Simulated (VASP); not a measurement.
# CaSe (Fm-3m) in VASP: G0W0 quasiparticle levels with r2SCAN

Aim: the G0W0 quasiparticle levels of CaSe with r2SCAN.

Program: VASP 6.6.1. These are calculated values, not measurements. Logs are shortened: lines on timing, memory, paths and dates and some standing lists are left out, and cuts for length are marked.

## (1) The cell of the first run

It takes space group Fm-3m (No. 225, cubic). The conventional cell has a = 5.935 Å, b = 5.935 Å, c = 5.935 Å, α = 90.00°, β = 90.00°, γ = 90.00°. Ca (site symmetry m-3m) has 6 Se at 2.97 Å within 3.9 Å. Within 3.9 Å of Se (site symmetry m-3m) lie 6 Ca at 2.97 Å.

## (2) G0W0 quasiparticle levels, r2SCAN

POSCAR

```
CaSe
1.0
    0.0000000000      2.9675306017      2.9675306017
    2.9675306017      0.0000000000      2.9675306017
    2.9675306017      2.9675306017      0.0000000000
Ca Se
1 1
Direct
    0.0000000000      0.0000000000      0.0000000000
    0.5000000000      0.5000000000      0.5000000000
```

INCAR.step1

```
ALGO     = Normal         # electronic algorithm
EDIFF    = 1E-8           # SCF threshold, eV
ENCUT    = 500            # plane-wave cutoff, eV
ISMEAR   = 0              # smearing method
LASPH    = T              # aspherical terms in the spheres
LCHARG   = F              # write CHGCAR
LMIXTAU  = T            
LREAL    = F              # projectors in reciprocal space
LWAVE    = T              # write WAVECAR
METAGGA  = R2SCAN         # meta-GGA
NELM     = 80             # most SCF steps
PREC     = Accurate       # precision mode
SIGMA    = 0.01           # smearing width, eV
```

INCAR.step2

```
ALGO     = Exact          # electronic algorithm
EDIFF    = 1E-8           # SCF threshold, eV
ENCUT    = 500            # plane-wave cutoff, eV
ISMEAR   = 0              # smearing method
ISTART   = 1            
LASPH    = T              # aspherical terms in the spheres
LCHARG   = F              # write CHGCAR
LMIXTAU  = T            
LOPTICS  = T              # frequency-dependent dielectric function
LREAL    = F              # projectors in reciprocal space
LWAVE    = T              # write WAVECAR
METAGGA  = R2SCAN         # meta-GGA
NBANDS   = 77             # bands
NELM     = 1              # most SCF steps
PREC     = Accurate       # precision mode
SIGMA    = 0.01           # smearing width, eV
```

INCAR.step3

```
ALGO     = EVGW0          # electronic algorithm
EDIFF    = 1E-8           # SCF threshold, eV
ENCUT    = 500            # plane-wave cutoff, eV
ENCUTGW  = 150.0          # cutoff of the response function
ISMEAR   = 0              # smearing method
ISTART   = 1            
LASPH    = T              # aspherical terms in the spheres
LCHARG   = F              # write CHGCAR
LMIXTAU  = T            
LREAL    = F              # projectors in reciprocal space
LWAVE    = F              # write WAVECAR
METAGGA  = R2SCAN         # meta-GGA
NBANDS   = 77             # bands
NBANDSGW = 16           
NELMGW   = 1            
NOMEGA   = 96             # frequency points
OMEGAMAX = 20           
PREC     = Accurate       # precision mode
PRECFOCK = Fast         
SIGMA    = 0.01           # smearing width, eV
```

KPOINTS

```
k-points
0
Gamma
  4 4 4
```

Potentials or basis: VASP PAW PBE potentials, release 64 (Ca_sv_GW, Se_GW).

On the command line:

```console
cat potpaw_PBE.64/Ca_sv_GW/POTCAR potpaw_PBE.64/Se_GW/POTCAR > POTCAR
cp INCAR.step1 INCAR
mpirun -np 1 vasp_std > vasp.out
cp INCAR.step2 INCAR
mpirun -np 1 vasp_std > vasp.out
cp INCAR.step3 INCAR
mpirun -np 1 vasp_std > vasp.out
```

OUTCAR:

```text
EDIFF = 1E-8
   ENCUT = 500
   ENCUTGW = 150.0
   ISMEAR = 0
   ISTART = 1
   LASPH = T
   LREAL = F
   METAGGA = R2SCAN
   NELMGW = 1
   PREC = Accurate
   PRECFOCK = Fast

 ion  position               nearest neighbor table
   1  0.000  0.000  0.000-   2 2.97   2 2.97   2 2.97   2 2.97   2 2.97   2 2.97
   2  0.500  0.500  0.500-   1 2.97   1 2.97   1 2.97   1 2.97   1 2.97   1 2.97

  LATTYP: Found a face centered cubic cell.
 ALAT       =     5.9350612034

  Lattice vectors:

 A1 = (   0.0000000000,   2.9675306017,   2.9675306017)
 A2 = (   2.9675306017,   0.0000000000,   2.9675306017)
 A3 = (   2.9675306017,   2.9675306017,   0.0000000000)

Analysis of symmetry for initial positions (statically):
=====================================================================
 Subroutine PRICEL returns:
 Original cell was already a primitive cell.

 Routine SETGRP: Setting up the symmetry group for a
 face centered cubic supercell.

 Subroutine GETGRP returns: Found 48 space group operations
 (whereof 48 operations were pure point group operations)
 out of a pool of 48 trial point group operations.

The static configuration has the point symmetry O_h .

Analysis of symmetry for dynamics (positions and initial velocities):
=====================================================================
 Subroutine PRICEL returns:
 Original cell was already a primitive cell.

 Routine SETGRP: Setting up the symmetry group for a
 face centered cubic supercell.

 Subroutine GETGRP returns: Found 48 space group operations
 (whereof 48 operations were pure point group operations)
 out of a pool of 48 trial point group operations.

The dynamic configuration has the point symmetry O_h .

 Subroutine INISYM returns: Found 48 space group operations
 (whereof 48 operations are pure point group operations),
 and found     1 'primitive' translations

----------------------------------------------------------------------------------------

                                     Primitive cell

  volume of cell :      52.2656

  direct lattice vectors                    reciprocal lattice vectors
     0.000000000  2.967530602  2.967530602    -0.168490259  0.168490259  0.168490259
     2.967530602  0.000000000  2.967530602     0.168490259 -0.168490259  0.168490259
     2.967530602  2.967530602  0.000000000     0.168490259  0.168490259 -0.168490259

  length of vectors
     4.196722024  4.196722024  4.196722024     0.291833689  0.291833689  0.291833689

  position of ions in fractional coordinates (direct lattice)
     0.000000000  0.000000000  0.000000000
     0.500000000  0.500000000  0.500000000

  ion indices of the primitive-cell ions
   primitive index   ion index
                 1           1
                 2           2

----------------------------------------------------------------------------------------

 KPOINTS: k-points

Automatic generation of k-mesh.
 Grid dimensions read from file:
 generate k-points for:    4    4    4

 Generating k-lattice:

  Cartesian coordinates                     Fractional coordinates (reciprocal lattice)
    -0.042122565  0.042122565  0.042122565     0.250000000  0.000000000  0.000000000
     0.042122565 -0.042122565  0.042122565     0.000000000  0.250000000  0.000000000
     0.042122565  0.042122565 -0.042122565     0.000000000  0.000000000  0.250000000

  Length of vectors
     0.072958422  0.072958422  0.072958422

  Shift w.r.t. Gamma in fractional coordinates (k-lattice)
     0.000000000  0.000000000  0.000000000

 Subroutine IBZKPT returns following result:
 ===========================================

 Found      8 irreducible k-points:

 Following reciprocal coordinates:
            Coordinates               Weight
  0.000000  0.000000  0.000000      1.000000
  0.250000  0.000000  0.000000      8.000000
  0.500000  0.000000  0.000000      4.000000
  0.250000  0.250000  0.000000      6.000000
  0.500000  0.250000  0.000000     24.000000
 -0.250000  0.250000  0.000000     12.000000
  0.500000  0.500000  0.000000      3.000000
 -0.250000  0.500000  0.250000      6.000000
   k-points           NKPTS =      8   k-points in BZ     NKDIM =     64   number of bands    NBANDS=     77
   number of dos      NEDOS =    301   number of ions     NIONS =      2
   total plane-waves  NPLWV =  32768
   dimension x,y,z NGX =    32 NGY =   32 NGZ =   32
   dimension x,y,z NGXF=    64 NGYF=   64 NGZF=   64
   ions per type =               1   1
   NGX,Y,Z   is equivalent  to a cutoff of  12.68, 12.68, 12.68 a.u.
   NGXF,Y,Z  is equivalent  to a cutoff of  25.35, 25.35, 25.35 a.u.
 SYSTEM =  unknown system
   PREC   = accura    normal or accurate (medium, high low for compatibility)
   ISTART =      1    job   : 0-new  1-cont  2-samecut
   ICHARG =      0    charge: 1-file 2-atom 10-const
   ISPIN  =      1    spin polarized calculation?
   LNONCOLLINEAR =      F non collinear calculations
   LSORBIT =      F    spin-orbit coupling
   LASPH  =      T    aspherical Exc in radial PAW
   ENCUT  =  500.0 eV  36.75 Ry    6.06 a.u.   7.65  7.65  7.65*2*pi/ulx,y,z
   NELM   =     60;   NELMIN=  2; NELMDL=  0     # of ELM steps
   EDIFF  = 0.1E-07   stopping-criterion for ELM
   LREAL  =      F    real-space projection
   EDIFFG = 0.1E-06   stopping-criterion for IOM
   NSW    =      0    number of steps for IOM
   IBRION =     -1    ionic relax: 0-MD 1-quasi-New 2-CG
   NFREE  =      0    steps in history (QN), initial steepest desc. (CG)
   ISIF   =      0    stress and relaxation
   ISYM   =      3    0-nonsym 1-usesym 2-fastsym
   POTIM  = 0.5000    time-step for ionic-motion
   TEBEG  =    0.0;   TEEND  =   0.0 temperature during run
   PSTRESS=    0.0 pullay stress
   NELECT =      16.0000    total number of electrons
   NUPDOWN=      -1.0000    fix difference up-down
   EMIN   =  10.00;   EMAX   =-10.00  energy-range for DOS
   EFERMI =   0.00;   METHOD = LEGACY
   ISMEAR =     0;   SIGMA  =   0.01  broadening in eV -4-tet -1-fermi 0-gaus
   EFERMI_NEDOS =   21; number of points for ismear=-14 and -15
   IALGO  =     38    algorithm
   IMIX   =      4    mixing-type and parameters
     AMIX     =   0.40;   BMIX     =  1.00
     AMIX_MAG =   1.60;   BMIX_MAG =  1.00
  volume/ion in A,a.u.               =      26.13       176.35
  Fermi-wavevector in a.u.,A,eV,Ry     =   1.103341  2.085012 16.563196  1.217361
  Thomas-Fermi vector in A             =   2.239797
   LORBIT       =      0    0 simple, 1 ext, 2 COOP (PROOUT), +10 PAW based schemes
   METAGGA = R2SCAN    functional components
   LHFCALC =     T    Hartree Fock is set to
   PRECFOCK=fast      Normal, Fast or Accurate (Low or Medium for compatibility)
   ENCUT4O =  -1.0   cutoff for four orbital integrals eV
   NKREDX  =     1    reduce k-point grid by
   NKREDY  =     1    reduce k-point grid by
   NKREDZ  =     1    reduce k-point grid by
   AEXX    =    1.0000 exact exchange contribution
   HFSCREEN=    0.0000 screening length (either q_TF or 0.3 A-1)
   HFSCREENC=   0.0000 screening length for correlation (either q_TF or 0.3 A-1)
   ENCUTFOCK=  -1.0 apply spherical cutoff to Coloumb kernel
   IVDW    =     0    specifies the selected vdW correction
   LEPSILON=     F    determine dielectric tensor
   LRPA    =     F    only Hartree local field effects (RPA)
   LRPAFORCE           =     F    calculate RPA forces
   ENCUTGW             = 150.0    cutoff for response function in eV
   ENCUTGWSOFT         = 120.0    soft cutoff for Coulomb kernel in GW response function in eV
   ENCUTLF             =  -1.0    cutoff for local field effects
   NELMGW              =     1    number of iterations in solving QP/BSE equation
   NELMHF              =     1    number of iterations in the inner HF iteration
   NKREDLFX            =     1    NKREDLFY  =   1   NKREDLFZ  =   1
 non-spin polarized calculation
 Gauss-broadening in eV      SIGMA  =   0.01
  energy-cutoff  :      500.00
  volume of cell :       52.27
 maximum number of plane-waves:      1363
 NGX is ok and might be reduce to    32
  NGX = 18; NGY = 18; NGZ = 18
   NGX = 15   NGY = 15   NGZ = 15
 maximum number of plane-waves:       229
 NGX is ok and might be reduce to    18

 QP shifts <psi_nk| G(iteration)W_0 |psi_nk>: iteration 1
 for sc-GW calculations column KS-energies equals QP-energies in previous step
 and V_xc(KS)=  KS-energies - (<T + V_ion + V_H > + <T+V_H+V_ion>^1  + <V_x>^1)

 k-point   1 :       0.0000    0.0000    0.0000
  band No.  KS-energies  QP-energies   sigma(KS)   V_xc(KS)     V^pw_x(r,r')   Z            occupation Imag(sigma)

      1     -38.0317     -38.2901     -22.7387     -22.3102     -34.4428       0.6032       2.0000       0.5500
      2     -18.1421     -19.5069     -22.5802     -20.6775     -27.8851       0.7173       2.0000       0.1647
      3     -18.1421     -19.5069     -22.5802     -20.6775     -27.8851       0.7173       2.0000       0.1647
      4     -18.1421     -19.5069     -22.5802     -20.6775     -27.8851       0.7173       2.0000       0.1647
      5      -8.8292      -9.0100     -13.5281     -13.2604     -19.8234       0.6754       2.0000       1.0909
      6       3.3242       2.8280     -13.1254     -12.4956     -14.8716       0.7879       2.0000       0.0431
[... 8 lines left out ...]
     15      13.7885      13.4831      -6.2123      -5.8290      -1.5402       0.7967       0.0000      -0.3400
     16      16.2009      17.6180     -11.4269     -13.4376      -5.9566       0.7048       0.0000      -0.6033

 k-point   2 :       0.2500    0.0000    0.0000
  band No.  KS-energies  QP-energies   sigma(KS)   V_xc(KS)     V^pw_x(r,r')   Z            occupation Imag(sigma)

      1     -38.0284     -38.2850     -22.7394     -22.3148     -34.4460       0.6045       2.0000       0.5530
      2     -18.1974     -19.5340     -22.4517     -20.5666     -27.8093       0.7090       2.0000       0.2059
      3     -18.1453     -19.5065     -22.5696     -20.6712     -27.8770       0.7170       2.0000       0.1628
      4     -18.1453     -19.5065     -22.5696     -20.6712     -27.8770       0.7170       2.0000       0.1628
      5      -8.4991      -8.6803     -13.8276     -13.5576     -19.9539       0.6708       2.0000       1.0046
      6       1.3806       0.6957     -12.0741     -11.1783     -14.1154       0.7645       2.0000       0.0559
[... 8 lines left out ...]
     15      13.3911      14.2338      -9.6834     -10.8315      -4.7818       0.7340       0.0000      -0.2169
     16      14.4497      15.2900     -10.0524     -11.1970      -5.0503       0.7342       0.0000      -0.2746

 k-point   3 :       0.5000    0.0000    0.0000
  band No.  KS-energies  QP-energies   sigma(KS)   V_xc(KS)     V^pw_x(r,r')   Z            occupation Imag(sigma)

      1     -38.0253     -38.2800     -22.7403     -22.3196     -34.4494       0.6056       2.0000       0.5560
      2     -18.2515     -19.5761     -22.3312     -20.4623     -27.7385       0.7087       2.0000       0.2463
      3     -18.1488     -19.5059     -22.5599     -20.6652     -27.8692       0.7163       2.0000       0.1615
      4     -18.1488     -19.5059     -22.5599     -20.6652     -27.8692       0.7163       2.0000       0.1615
      5      -8.1293      -8.3069     -14.1784     -13.9194     -20.1212       0.6862       2.0000       0.9382
      6       0.0846      -0.7022     -11.6636     -10.6069     -14.1705       0.7446       2.0000       0.0855
[... 74 lines left out ...]
      1     -38.0232     -38.2805     -22.7437     -22.3226     -34.4507       0.6109       2.0000       0.5620
      2     -18.2190     -19.5901     -22.4662     -20.5346     -27.7941       0.7098       2.0000       0.1871
      3     -18.1732     -19.5363     -22.5365     -20.6224     -27.8496       0.7121       2.0000       0.1710
      4     -18.1732     -19.5363     -22.5365     -20.6224     -27.8496       0.7121       2.0000       0.1710
      5      -8.2374      -8.3712     -13.8955     -13.6958     -19.9565       0.6703       2.0000       0.9608
      6       0.7939       0.0133     -12.1865     -11.1475     -14.5829       0.7513       2.0000       0.0659
[... 8 lines left out ...]
     15      14.2725      14.3964      -8.6942      -8.8550      -3.8738       0.7706       0.0000      -0.3433
     16      14.6799      16.3288     -12.0942     -14.4882      -6.5129       0.6888       0.0000      -0.3654

 k-point   8 :      -0.2500    0.5000    0.2500
  band No.  KS-energies  QP-energies   sigma(KS)   V_xc(KS)     V^pw_x(r,r')   Z            occupation Imag(sigma)

      1     -38.0231     -38.2802     -22.7428     -22.3224     -34.4509       0.6116       2.0000       0.5609
      2     -18.1959     -19.5616     -22.5012     -20.5784     -27.8212       0.7103       2.0000       0.1801
      3     -18.1959     -19.5616     -22.5012     -20.5784     -27.8212       0.7103       2.0000       0.1801
      4     -18.1795     -19.5138     -22.4906     -20.6043     -27.8314       0.7074       2.0000       0.1866
      5      -8.1495      -8.2920     -14.0180     -13.8097     -20.0253       0.6841       2.0000       0.9474
      6       1.3514       0.6343     -12.2391     -11.2995     -14.3997       0.7631       2.0000       0.0555
[... 8 lines left out ...]
     15      13.0456      13.2673      -8.5594      -8.8489      -4.0944       0.7658       0.0000      -0.1573
     16      13.4923      14.5339     -10.2641     -11.6897      -5.3404       0.7307       0.0000      -0.2216
```

It took 5.3 min on 1 thread of Intel Xeon Platinum 8488C (Sapphire Rapids), shared host; peak memory 0.58 GiB.

Results:

| Quantity | Value |
| --- | --- |
| Quasiparticle gap | 3.82 eV |
| Least direct quasiparticle gap | 4.81 eV |
| Band gap of the starting levels on the mesh | 2.51 eV |
| Least direct gap of the starting levels on the mesh | 3.46 eV |

Caveat: the k points lie up to 0.46 Å⁻¹ apart; bands, screening cutoff and mesh are small and nothing is extrapolated, so the quasiparticle values aren't converged.
